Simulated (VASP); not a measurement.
# NiCl (Pm-3m) in VASP: further runs, part 2 of 2

VASP 6.6.1. Earlier steps stand in the parts before.

## (3) Single point, r2SCAN

The input, POSCAR:

```
NiCl
1.0
    3.0599008027      0.0000000000      0.0000000000
    0.0000000000      3.0599008027      0.0000000000
    0.0000000000      0.0000000000      3.0599008027
Ni Cl
1 1
Direct
    0.5000000000      0.5000000000      0.5000000000
    0.0000000000      0.0000000000      0.0000000000
```

The input, INCAR.step1:

```
  ALGO = Normal
  EDIFF = 1E-5
  ENCUT = 660
  GGA = PE
  GGA_COMPAT = False
  ISMEAR = -1
  LASPH = True
  LCHARG = False
  LREAL = False
  LWAVE = True
  NBANDS = 16
  NELM = 120
  PREC = Accurate
  SIGMA = 0.1
```

The input, INCAR.step2:

```
  ALGO = Normal
  EDIFF = 1E-6
  ENCUT = 660
  GGA_COMPAT = False
  ISIF = 2
  ISMEAR = -1
  ISTART = 1
  LASPH = True
  LCHARG = False
  LMIXTAU = True
  LREAL = False
  LWAVE = False
  METAGGA = R2SCAN
  NBANDS = 16
  NELM = 120
  PREC = Accurate
  SIGMA = 0.1
```

The input, KPOINTS:

```
k-points
0
Gamma
  5 5 5
```

Potentials or basis: VASP PAW PBE potentials, release 64 (Ni, Cl).

Launch:

```sh
$ cat potpaw_PBE.64/Ni/POTCAR potpaw_PBE.64/Cl/POTCAR > POTCAR
$ cp INCAR.step1 INCAR
$ mpirun -np 1 vasp_std > vasp.out
$ cp INCAR.step2 INCAR
$ mpirun -np 1 vasp_std > vasp.out
```

OUTCAR:

```text
EDIFF = 1E-6
   ENCUT = 660
   ISIF = 2
   ISMEAR = -1
   ISTART = 1
   LASPH = True
   LREAL = False
   METAGGA = R2SCAN
   NELM = 120
   PREC = Accurate

 ion  position               nearest neighbor table
   1  0.500  0.500  0.500-   2 2.65   2 2.65   2 2.65   2 2.65   2 2.65   2 2.65   2 2.65   2 2.65

   2  0.000  0.000  0.000-   1 2.65   1 2.65   1 2.65   1 2.65   1 2.65   1 2.65   1 2.65   1 2.65

  LATTYP: Found a simple cubic cell.
 ALAT       =     3.0599008027

  Lattice vectors:

 A1 = (   3.0599008027,   0.0000000000,   0.0000000000)
 A2 = (   0.0000000000,   3.0599008027,   0.0000000000)
 A3 = (   0.0000000000,   0.0000000000,   3.0599008027)

Analysis of symmetry for initial positions (statically):
=====================================================================
 Subroutine PRICEL returns:
 Original cell was already a primitive cell.

 Routine SETGRP: Setting up the symmetry group for a
 simple cubic supercell.

 Subroutine GETGRP returns: Found 48 space group operations
 (whereof 48 operations were pure point group operations)
 out of a pool of 48 trial point group operations.

The static configuration has the point symmetry O_h .

Analysis of symmetry for dynamics (positions and initial velocities):
=====================================================================
 Subroutine PRICEL returns:
 Original cell was already a primitive cell.

 Routine SETGRP: Setting up the symmetry group for a
 simple cubic supercell.

 Subroutine GETGRP returns: Found 48 space group operations
 (whereof 48 operations were pure point group operations)
 out of a pool of 48 trial point group operations.

The dynamic configuration has the point symmetry O_h .

 Subroutine INISYM returns: Found 48 space group operations
 (whereof 48 operations are pure point group operations),
 and found     1 'primitive' translations

[... 96 lines left out ...]
   IALGO  =     38    algorithm
   IMIX   =      4    mixing-type and parameters
     AMIX     =   0.40;   BMIX     =  1.00
     AMIX_MAG =   1.60;   BMIX_MAG =  1.00
  volume/ion in A,a.u.               =      14.32        96.67
  Fermi-wavevector in a.u.,A,eV,Ry     =   1.375679  2.599656 25.748928  1.892493
  Thomas-Fermi vector in A             =   2.500993
   LORBIT       =      0    0 simple, 1 ext, 2 COOP (PROOUT), +10 PAW based schemes
   METAGGA = R2SCAN    functional components
   LHFCALC =     F    Hartree Fock is set to
   AEXX    =    0.0000 exact exchange contribution
   IVDW    =     0    specifies the selected vdW correction
   LEPSILON=     F    determine dielectric tensor
   LRPA    =     F    only Hartree local field effects (RPA)
 non-spin polarized calculation
  energy-cutoff  :      660.00
  volume of cell :       28.65
 maximum number of plane-waves:      1141
 NGX is ok and might be reduce to    28

 number of electron      16.9999996 magnetization

 Free energy of the ion-electron system (eV)
  ---------------------------------------------------
  ext. energy  EPLUGINS =         0.00000000
  ---------------------------------------------------
  free energy    TOTEN  =       -17.39222333 eV

  energy without entropy =      -17.27751510  energy(sigma->0) =      -17.33486922

 E-fermi :   7.7129     XC(G=0): -12.1020

 val. band max:        7.6074268220   @ k =   0.4000   0.2000   0.0000
 cond. band min:       7.7235419953   @ k =   0.4000   0.4000   0.2000
 fundamental gap:      0.1161151734
 Fermi energy:         7.7128783264

 k-point     1 :       0.0000    0.0000    0.0000
  band No.  band energies     occupation
      1     -11.1606      2.00000
      2       3.8878      2.00000
      3       3.8878      2.00000
      4       3.8878      2.00000
      5       5.7004      2.00000
      6       5.7004      2.00000
[... 167 lines left out ...]
      3       1.0539      2.00000
      4       1.1392      2.00000
      5       7.0642      1.99696
      6       7.0642      1.99696
[... 8 lines left out ...]
     15      24.9152      0.00000
     16      25.9983      0.00000

------------------------ aborting loop because EDIFF is reached ----------------------------------------

  FORCE on cell =-STRESS in cart. coord.  units (eV):
  Direction    XX          YY          ZZ          XY          YZ          ZX
  --------------------------------------------------------------------------------------
  -------------------------------------------------------------------------------------
  Total        0.0012859      0.0012859      0.0012859     -0.0000000     -0.0000000      0.0000000
  in kB        0.0719096      0.0719096      0.0719096     -0.0000000     -0.0000000      0.0000000
  external PRESSURE =       0.0719096 kB  Pullay stress =       0.0000000 kB

 VOLUME and BASIS-vectors are now :
 -----------------------------------------------------------------------------
  energy-cutoff  :      660.00
  volume of cell :       28.65
      direct lattice vectors                 reciprocal lattice vectors
     3.059900803  0.000000000  0.000000000     0.326807980  0.000000000  0.000000000
     0.000000000  3.059900803  0.000000000     0.000000000  0.326807980  0.000000000
     0.000000000  0.000000000  3.059900803     0.000000000  0.000000000  0.326807980

 POSITION                                       TOTAL-FORCE (eV/Angst)
 -----------------------------------------------------------------------------------
      1.52995      1.52995      1.52995         0.000000      0.000000      0.000000
      0.00000      0.00000      0.00000         0.000000      0.000000      0.000000
 -----------------------------------------------------------------------------------
    total drift:                                0.000000      0.000000      0.000000

  FREE ENERGIE OF THE ION-ELECTRON SYSTEM (eV)
  ---------------------------------------------------
  free  energy   TOTEN  =       -17.3922233330 eV

  energy  without entropy=      -17.2775151023  energy(sigma->0) =      -17.33486922
```

OUTCAR.step1:

```text
EDIFF = 1E-5
   ENCUT = 660
   GGA = PE
   ISMEAR = -1
   LASPH = True
[... 395 lines left out ...]
      1.52995      1.52995      1.52995         0.000000      0.000000      0.000000
      0.00000      0.00000      0.00000         0.000000      0.000000      0.000000
 -----------------------------------------------------------------------------------
    total drift:                                0.000000      0.000000      0.000000

  FREE ENERGIE OF THE ION-ELECTRON SYSTEM (eV)
  ---------------------------------------------------
  free  energy   TOTEN  =        -6.5408710619 eV

  energy  without entropy=       -6.4199928387  energy(sigma->0) =       -6.48043195
```

OSZICAR.step1:

```text
N       E                     dE             d eps       ncg     rms          rms(c)
DAV:   1     0.831726539591E+02    0.83173E+02   -0.88515E+03   328   0.141E+03
DAV:   2    -0.141810696638E+01   -0.84591E+02   -0.74562E+02   360   0.245E+02
DAV:   3    -0.673616550381E+01   -0.53181E+01   -0.51479E+01   408   0.608E+01
DAV:   4    -0.679909555023E+01   -0.62930E-01   -0.62884E-01   400   0.664E+00
DAV:   5    -0.680057491590E+01   -0.14794E-02   -0.14793E-02   408   0.108E+00    0.120E+01
DAV:   6    -0.683929392863E+01   -0.38719E-01   -0.21849E+00   384   0.282E+01    0.762E+00
DAV:   7    -0.655285721520E+01    0.28644E+00   -0.10774E+00   352   0.223E+01    0.390E+00
DAV:   8    -0.654052699075E+01    0.12330E-01   -0.29905E-02   472   0.288E+00    0.109E+00
DAV:   9    -0.654090204382E+01   -0.37505E-03   -0.35786E-03   376   0.481E-01    0.241E-01
DAV:  10    -0.654089279543E+01    0.92484E-05   -0.38216E-04   416   0.181E-01    0.569E-02
DAV:  11    -0.654087509414E+01    0.17701E-04   -0.37083E-05   360   0.563E-02    0.420E-02
DAV:  12    -0.654087106186E+01    0.40323E-05   -0.21862E-05   384   0.349E-02
   1 F= -.65408711E+01 E0= -.64804320E+01  d E =-.120878E+00
```

It took 71 s on 1 thread of Intel Xeon 8259CL, shared host; peak memory 0.16 GiB.

Results:

```
Free energy            : -17.3922 eV
Pressure               : 0.0 GPa
Band gap on the k mesh : zero (an odd number of electrons rules out a gap without spin polarisation)
```

Levels at points of the mesh, in eV from the Fermi level:
```tsv
k point	band 5	band 6	band 7	band 8	band 9	band 10	band 11	band 12	band 13	band 14
(0.00, 0.00, 0.00)	-2.01	-2.01	-0.69	-0.69	-0.69	0.70	7.91	7.91	15.55	15.55
```

Caveat: the k points lie up to 0.41 Å⁻¹ apart, too coarse for converged energies and pressures of a metal; the PAW data sets were made with another functional, which shifts forces and pressure a little; an odd number of electrons without spin polarisation forces a metal; a magnetic or distorted state may lie lower; the run has no spin polarisation; semilocal functionals often make such compounds metallic where correlation or magnetic order opens a gap, which also shifts bond lengths. With open d or f shells a metallic result of r2SCAN can be an artefact of self-interaction; +U or a hybrid may open a gap.

## (4) Single point, r2SCAN+U

The input, POSCAR:

```
NiCl
1.0
    3.0618479276      0.0000000000      0.0000000000
    0.0000000000      3.0618479276      0.0000000000
    0.0000000000      0.0000000000      3.0618479276
Ni Cl
1 1
Direct
    0.5000000000      0.5000000000      0.5000000000
    0.0000000000      0.0000000000      0.0000000000
```

The input, INCAR.step1:

```
SYSTEM = NiCl
PREC     = Accurate       ! precision mode
ENCUT    = 660            ! plane-wave cutoff, eV
ISMEAR   = -1             ! smearing method
SIGMA    = 0.1            ! smearing width, eV
LREAL    = .FALSE.        ! projectors in reciprocal space
LASPH    = .TRUE.         ! aspherical terms in the spheres
NELM     = 200            ! most SCF steps
LMAXMIX  = 4              ! l up to which the mixer works
LDAU     = .TRUE.         ! DFT+U
LDAUTYPE = 2            
LDAUL    = 2 -1           ! shell
LDAUU    = 2 0            ! U, eV
LDAUJ    = 0 0          
NBANDS   = 16             ! bands
GGA      = PE             ! functional
ALGO     = Normal         ! electronic algorithm
EDIFF    = 1E-5           ! SCF threshold, eV
LWAVE    = .TRUE.         ! write WAVECAR
LCHARG   = .FALSE.        ! write CHGCAR
GGA_COMPAT= .FALSE.
```

The input, INCAR.step2:

```
SYSTEM = NiCl
PREC     = Accurate       ! precision mode
ENCUT    = 660            ! plane-wave cutoff, eV
EDIFF    = 1E-6           ! SCF threshold, eV
ISMEAR   = -1             ! smearing method
SIGMA    = 0.1            ! smearing width, eV
LREAL    = .FALSE.        ! projectors in reciprocal space
LASPH    = .TRUE.         ! aspherical terms in the spheres
NELM     = 200            ! most SCF steps
ALGO     = Normal         ! electronic algorithm
ISIF     = 2              ! what is computed and relaxed
LWAVE    = .FALSE.        ! write WAVECAR
LCHARG   = .FALSE.        ! write CHGCAR
LMAXMIX  = 4              ! l up to which the mixer works
LDAU     = .TRUE.         ! DFT+U
LDAUTYPE = 2            
LDAUL    = 2 -1           ! shell
LDAUU    = 2 0            ! U, eV
LDAUJ    = 0 0          
LDAUPRINT= 1            
METAGGA  = R2SCAN         ! meta-GGA
LMIXTAU  = .TRUE.       
NBANDS   = 16             ! bands
ISTART   = 1            
GGA_COMPAT= .FALSE.
```

The input, KPOINTS:

```
Automatic mesh
0
G
  5 5 5
  0 0 0
```

Launch:

```sh
$ cat potpaw_PBE.64/Ni/POTCAR potpaw_PBE.64/Cl/POTCAR > POTCAR
$ cp INCAR.step1 INCAR
$ mpirun -np 1 vasp_std > vasp.out
$ cp INCAR.step2 INCAR
$ mpirun -np 1 vasp_std > vasp.out
```

Run time: 70 s. Hardware: 1 thread of Intel Xeon 8259CL, shared host; peak memory 0.16 GiB.

Results (log left out):

| Property | Result |
| --- | --- |
| Free energy | -16.2012 eV |
| Pressure | -0.8 GPa |
| Band gap on the k mesh | zero (an odd number of electrons rules out a gap without spin polarisation) |

Levels at points of the mesh, in eV from the Fermi level:
```tsv
k point	band 5	band 6	band 7	band 8	band 9	band 10	band 11	band 12	band 13	band 14
(0.00, 0.00, 0.00)	-2.19	-2.19	-0.72	-0.72	-0.72	1.01	8.03	8.03	15.85	15.85
```

Eigenvalues of the final occupation matrices:
```
    site  spin  trace               eigenvalues
site 1 d     1   4.32  0.83 0.83 0.83 0.92 0.92
site 1 d     2   4.32  0.83 0.83 0.83 0.92 0.92
```

Caveat: the k points lie up to 0.41 Å⁻¹ apart, too coarse for converged energies and pressures of a metal; the PAW data sets were made with another functional, which shifts forces and pressure a little; an odd number of electrons without spin polarisation forces a metal; a magnetic or distorted state may lie lower; the run has no spin polarisation; U without spin polarisation on a metal has little footing. Spin polarisation is off, so any magnetic state and its effect on volume and gap are missing.

The gap in the log of VASP goes by the Fermi energy; the results here count the filled bands.